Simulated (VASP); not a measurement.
# KHCO2 (Cmcm) in VASP: electric field gradients with LDA

Aim: the electric field gradients of KHCO2 with LDA.

All numbers are computed with VASP 6.6.1; they aren't measurements. Logs are shortened: lines on timing, memory, paths and dates and some standing lists are left out, and cuts for length are marked.

**1. The cell of the first run**

The structure is orthorhombic, space group Cmcm (No. 63). Conventional cell: a = 5.726 Å, b = 6.521 Å, c = 6.638 Å, α = 90.00°, β = 90.00°, γ = 90.00°. Within 3.6 Å of K (site symmetry 2/m) lie 8 O at 2.71 to 2.84 Å and 6 C at 3.09 to 3.37 Å and 6 H at 3.25 to 3.34 Å and 2 K at 3.32 Å. Within 1.5 Å of H (site symmetry m2m) lie 1 C at 1.12 Å. C (site symmetry m2m) has 1 H at 1.12 Å and 2 O at 1.26 Å within 1.5 Å. Within 1.7 Å of O (site symmetry m) lie 1 C at 1.26 Å.

**2. Electric field gradients, LDA**

Input file INCAR:

```
PREC = Accurate
ENCUT = 520
EDIFF = 1E-8
ISMEAR = 0
SIGMA = 0.01
LREAL = False
LASPH = True
NELM = 120
ALGO = Normal
ISIF = 2
LWAVE = False
LCHARG = False
GGA = CA
LEFG = True
NBANDS = 37
GGA_COMPAT = False
```

Input file KPOINTS:

```
regular mesh
0
Gamma
  6 6 4
```

Input file POSCAR:

```
KHCO2
1.0
    2.8628181923     -3.2607261656      0.0000000000
    2.8628181923      3.2607261656      0.0000000000
    0.0000000000      0.0000000000      6.6383521961
K H C O
2 2 2 4
Direct
    0.0000000000      0.0000000000      0.5000000000
    0.0000000000      0.0000000000      0.0000000000
    0.4285949148      0.5714050852      0.2500000000
    0.5714050852      0.4285949148      0.7500000000
    0.6005457731      0.3994542269      0.2500000000
    0.3994542269      0.6005457731      0.7500000000
    0.4952432021      0.1158031591      0.2500000000
    0.1158031591      0.4952432021      0.7500000000
    0.5047567979      0.8841968409      0.7500000000
    0.8841968409      0.5047567979      0.2500000000
```

Potentials or basis: VASP PAW LDA potentials, release 64 (K_sv, H, C, O).

Run with:

```sh
cat potpaw_LDA.64/K_sv/POTCAR potpaw_LDA.64/H/POTCAR potpaw_LDA.64/C/POTCAR potpaw_LDA.64/O/POTCAR > POTCAR
mpirun -np 1 vasp_std > vasp.out
```

OUTCAR:

```text
PREC = Accurate
   ENCUT = 520
   EDIFF = 1E-8
   ISMEAR = 0
   LREAL = False
   LASPH = True
   NELM = 120
   ISIF = 2
   GGA = CA

 ion  position               nearest neighbor table
   1  0.000  0.000  0.500-   7 2.71   8 2.71   9 2.71  10 2.71   9 2.84  10 2.84   8 2.84   7 2.84
                             2 3.32   2 3.32
   2  0.000  0.000  0.000-   7 2.71   8 2.71   9 2.71  10 2.71   9 2.84  10 2.84   8 2.84   7 2.84
                             1 3.32   1 3.32
   3  0.429  0.571  0.250-   5 1.12
   4  0.571  0.429  0.750-   6 1.12
   5  0.601  0.399  0.250-   3 1.12   7 1.26  10 1.26
   6  0.399  0.601  0.750-   4 1.12   8 1.26   9 1.26
   7  0.495  0.116  0.250-   5 1.26   2 2.71   1 2.71   2 2.84   1 2.84
   8  0.116  0.495  0.750-   6 1.26   2 2.71   1 2.71   2 2.84   1 2.84
   9  0.505  0.884  0.750-   6 1.26   2 2.71   1 2.71   1 2.84   2 2.84
  10  0.884  0.505  0.250-   5 1.26   2 2.71   1 2.71   1 2.84   2 2.84

  LATTYP: Found a base centered orthorhombic cell.
 ALAT       =     5.7256363846
 B/A-ratio  =     1.1389917021
 C/A-ratio  =     1.1594086229

  Lattice vectors:

 A1 = (   2.8628181923,  -3.2607261656,   0.0000000000)
 A2 = (   2.8628181923,   3.2607261656,   0.0000000000)
 A3 = (   0.0000000000,   0.0000000000,   6.6383521961)

Analysis of symmetry for initial positions (statically):
=====================================================================
 Subroutine PRICEL returns:
 Original cell was already a primitive cell.

 Routine SETGRP: Setting up the symmetry group for a
 base centered orthorhombic supercell.

 Subroutine GETGRP returns: Found  8 space group operations
 (whereof  4 operations were pure point group operations)
 out of a pool of  8 trial point group operations.

The static configuration has the point symmetry C_2h.
 The point group associated with its full space group is D_2h.

Analysis of symmetry for dynamics (positions and initial velocities):
=====================================================================
 Subroutine PRICEL returns:
 Original cell was already a primitive cell.

 Routine SETGRP: Setting up the symmetry group for a
 base centered orthorhombic supercell.

 Subroutine GETGRP returns: Found  8 space group operations
 (whereof  4 operations were pure point group operations)
 out of a pool of  8 trial point group operations.

The dynamic configuration has the point symmetry C_2h.
 The point group associated with its full space group is D_2h.

 Subroutine INISYM returns: Found  8 space group operations
 (whereof  4 operations are pure point group operations),
 and found     1 'primitive' translations

----------------------------------------------------------------------------------------

                                     Primitive cell

  volume of cell :     123.9363

  direct lattice vectors                    reciprocal lattice vectors
     2.862818192 -3.260726166  0.000000000     0.174653075 -0.153340077  0.000000000
     2.862818192  3.260726166  0.000000000     0.174653075  0.153340077  0.000000000
     0.000000000  0.000000000  6.638352196     0.000000000  0.000000000  0.150639793

  length of vectors
     4.339131610  4.339131610  6.638352196     0.232415309  0.232415309  0.150639793

  position of ions in fractional coordinates (direct lattice)
     0.000000000  0.000000000  0.500000000
     0.000000000  0.000000000  0.000000000
     0.428594915  0.571405085  0.250000000
     0.571405085  0.428594915  0.750000000
     0.600545773  0.399454227  0.250000000
     0.399454227  0.600545773  0.750000000
     0.495243202  0.115803159  0.250000000
     0.115803159  0.495243202  0.750000000
     0.504756798  0.884196841  0.750000000
     0.884196841  0.504756798  0.250000000

[... 95 lines left out ...]
   NELECT =      52.0000    total number of electrons
   NUPDOWN=      -1.0000    fix difference up-down
   EMIN   =  10.00;   EMAX   =-10.00  energy-range for DOS
   EFERMI =   0.00;   METHOD = LEGACY
   ISMEAR =     0;   SIGMA  =   0.01  broadening in eV -4-tet -1-fermi 0-gaus
   EFERMI_NEDOS =   21; number of points for ismear=-14 and -15
   IALGO  =     38    algorithm
   IMIX   =      4    mixing-type and parameters
     AMIX     =   0.40;   BMIX     =  1.00
     AMIX_MAG =   1.60;   BMIX_MAG =  1.00
  volume/ion in A,a.u.               =      12.39        83.64
  Fermi-wavevector in a.u.,A,eV,Ry     =   1.225584  2.316018 20.436721  1.502057
  Thomas-Fermi vector in A             =   2.360617
   LORBIT       =      0    0 simple, 1 ext, 2 COOP (PROOUT), +10 PAW based schemes
   GGA     = CA    functional components
   LHFCALC =     F    Hartree Fock is set to
   AEXX    =    0.0000 exact exchange contribution
   IVDW    =     0    specifies the selected vdW correction
   LEPSILON=     F    determine dielectric tensor
   LRPA    =     F    only Hartree local field effects (RPA)
 non-spin polarized calculation
 Gauss-broadening in eV      SIGMA  =   0.01
  energy-cutoff  :      520.00
  volume of cell :      123.94
 maximum number of plane-waves:      3386
   NGX = 17   NGY = 17   NGZ = 25

 number of electron      52.0000003 magnetization

 Free energy of the ion-electron system (eV)
  ---------------------------------------------------
  ext. energy  EPLUGINS =         0.00000000
  ---------------------------------------------------
  free energy    TOTEN  =       -65.13927971 eV

  energy without entropy =      -65.13927971  energy(sigma->0) =      -65.13927971

 E-fermi :  -0.6261     XC(G=0):  -9.5400

 val. band max:       -0.6853985109   @ k =   0.5000   0.5000   0.0000
 cond. band min:       3.1837399176   @ k =   0.5000   0.5000   0.0000
 fundamental gap:      3.8691384285
 Fermi energy:        -0.6261224311

 k-point     1 :       0.0000    0.0000    0.0000
  band No.  band energies     occupation
      1     -27.7960      2.00000
      2     -27.6821      2.00000
      3     -21.3559      2.00000
      4     -21.3543      2.00000
      5     -18.9144      2.00000
      6     -18.8897      2.00000
[... 949 lines left out ...]
     36       9.5493      0.00000
     37      10.2706      0.00000

 [... further k-points ...]

------------------------ aborting loop because EDIFF is reached ----------------------------------------

  FORCE on cell =-STRESS in cart. coord.  units (eV):
  Direction    XX          YY          ZZ          XY          YZ          ZX
  --------------------------------------------------------------------------------------
  -------------------------------------------------------------------------------------
  Total        1.6840778      0.4861080      0.0111666      0.0000000      0.0000000      0.0000000
  in kB       21.7707983      6.2841272      0.1443552      0.0000000      0.0000000      0.0000000
  external PRESSURE =       9.3997602 kB  Pullay stress =       0.0000000 kB

 VOLUME and BASIS-vectors are now :
 -----------------------------------------------------------------------------
  energy-cutoff  :      520.00
  volume of cell :      123.94
      direct lattice vectors                 reciprocal lattice vectors
     2.862818192 -3.260726166  0.000000000     0.174653075 -0.153340077  0.000000000
     2.862818192  3.260726166  0.000000000     0.174653075  0.153340077  0.000000000
     0.000000000  0.000000000  6.638352196     0.000000000  0.000000000  0.150639793

 POSITION                                       TOTAL-FORCE (eV/Angst)
 -----------------------------------------------------------------------------------
      0.00000      0.00000      3.31918         0.000000     -0.000000      0.000000
      0.00000      0.00000      0.00000         0.000000     -0.000000      0.000000
      2.86282      0.46566      1.65959         0.000000      0.027283     -0.000000
      2.86282     -0.46566      4.97876         0.000000     -0.027283     -0.000000
      2.86282     -0.65570      1.65959         0.000000      0.355843      0.000000
      2.86282      0.65570      4.97876         0.000000     -0.355843      0.000000
      1.74931     -1.23725      1.65959        -0.375918     -0.186697      0.000000
      1.74931      1.23725      4.97876        -0.375918      0.186697      0.000000
      3.97632      1.23725      4.97876         0.375918      0.186697      0.000000
      3.97632     -1.23725      1.65959         0.375918     -0.186697      0.000000
 -----------------------------------------------------------------------------------
    total drift:                                0.000000     -0.000000     -0.000000

  FREE ENERGIE OF THE ION-ELECTRON SYSTEM (eV)
  ---------------------------------------------------
  free  energy   TOTEN  =       -65.1392797079 eV

  energy  without entropy=      -65.1392797079  energy(sigma->0) =      -65.13927971

 Electric field gradients (V/A^2)
---------------------------------------------------------------------
 ion       V_xx      V_yy      V_zz      V_xy      V_xz      V_yz
---------------------------------------------------------------------
   1      -3.318     6.288    -2.970    -0.000    -0.000    -4.021
   2      -3.318     6.288    -2.970    -0.000    -0.000     4.021
   3     -11.534    22.772   -11.239    -0.000     0.000    -0.000
   4     -11.534    22.772   -11.239    -0.000     0.000    -0.000
   5     -16.719   -31.767    48.487     0.000    -0.000    -0.000
   6     -16.719   -31.767    48.487     0.000    -0.000    -0.000
   7      34.749   -83.880    49.131    83.517    -0.000     0.000
   8      34.749   -83.880    49.131   -83.517    -0.000     0.000
   9      34.749   -83.880    49.131    83.517    -0.000     0.000
  10      34.749   -83.880    49.131   -83.517    -0.000     0.000
---------------------------------------------------------------------

 Electric field gradients after diagonalization (V/A^2)
 (convention: |V_zz| > |V_xx| > |V_yy|)
----------------------------------------------------------------------
 ion       V_xx      V_yy      V_zz     asymmetry (V_yy - V_xx)/ V_zz
----------------------------------------------------------------------
   1      -4.473    -3.318     7.791       0.148
   2      -4.473    -3.318     7.791       0.148
   3     -11.534   -11.239    22.772       0.013
   4     -11.534   -11.239    22.772       0.013
   5     -31.767   -16.719    48.487       0.310
   6     -31.767   -16.719    48.487       0.310
   7      77.871    49.131  -127.003       0.226
   8      77.871    49.131  -127.003       0.226
   9      77.871    49.131  -127.003       0.226
  10      77.871    49.131  -127.003       0.226
----------------------------------------------------------------------

           NMR quadrupolar parameters

 Cq : quadrupolar parameter    Cq=e*Q*V_zz/h
 eta: asymmetry parameters     (V_yy - V_xx)/ V_zz
 Q  : nuclear electric quadrupole moment in mb (millibarn)
----------------------------------------------------------------------
 ion       Cq(MHz)       eta       Q (mb)
----------------------------------------------------------------------
   1       0.019       0.148       1.000
   2       0.019       0.148       1.000
   3       0.055       0.013       1.000
   4       0.055       0.013       1.000
   5       0.117       0.310       1.000
   6       0.117       0.310       1.000
   7      -0.307       0.226       1.000
   8      -0.307       0.226       1.000
   9      -0.307       0.226       1.000
  10      -0.307       0.226       1.000
----------------------------------------------------------------------
```

Run time: 2.4 min. Hardware: 1 thread of Intel Xeon 8481C, shared host; peak memory 0.28 GiB.

Results:

| Quantity | Value |
| --- | --- |
| Free energy | -65.1393 eV |
| Pressure | 0.9 GPa |
| Largest force | 0.420 eV/Å |
| Band gap on the k mesh | 3.87 eV |
| Largest electric field gradient by atom | K +7.8; H +22.8; C +48.5; O -127.0 V/Å² |

Forces in eV/Å, atoms in the order of the input:
```
K    0.000  0.000  0.000
K    0.000  0.000  0.000
H    0.000  0.027  0.000
H    0.000 -0.027  0.000
C    0.000  0.356  0.000
C    0.000 -0.356  0.000
O   -0.376 -0.187  0.000
O   -0.376  0.187  0.000
O    0.376  0.187  0.000
O    0.376 -0.187  0.000
```

Stress tensor (GPa, compression positive):
```
2.18 0.00 0.00
0.00 0.63 0.00
0.00 0.00 0.01
```

Electric field gradients, principal values (V/Å²):
| atom | least | middle | greatest (by size) |
| --- | --- | --- | --- |
| 1 K | -3.318 | -4.473 | 7.791 |
| 2 K | -3.318 | -4.473 | 7.791 |
| 3 H | -11.239 | -11.534 | 22.772 |
| 4 H | -11.239 | -11.534 | 22.772 |
| 5 C | -16.719 | -31.767 | 48.487 |
| 6 C | -16.719 | -31.767 | 48.487 |
| 7 O | 49.131 | 77.871 | -127.003 |
| 8 O | 49.131 | 77.871 | -127.003 |
| 9 O | 49.131 | 77.871 | -127.003 |
| 10 O | 49.131 | 77.871 | -127.003 |

Caveat: without QUAD_EFG the Cq values of the log hold for a quadrupole moment of 1 mb, not for the nuclei. A k mesh can miss the band edges.
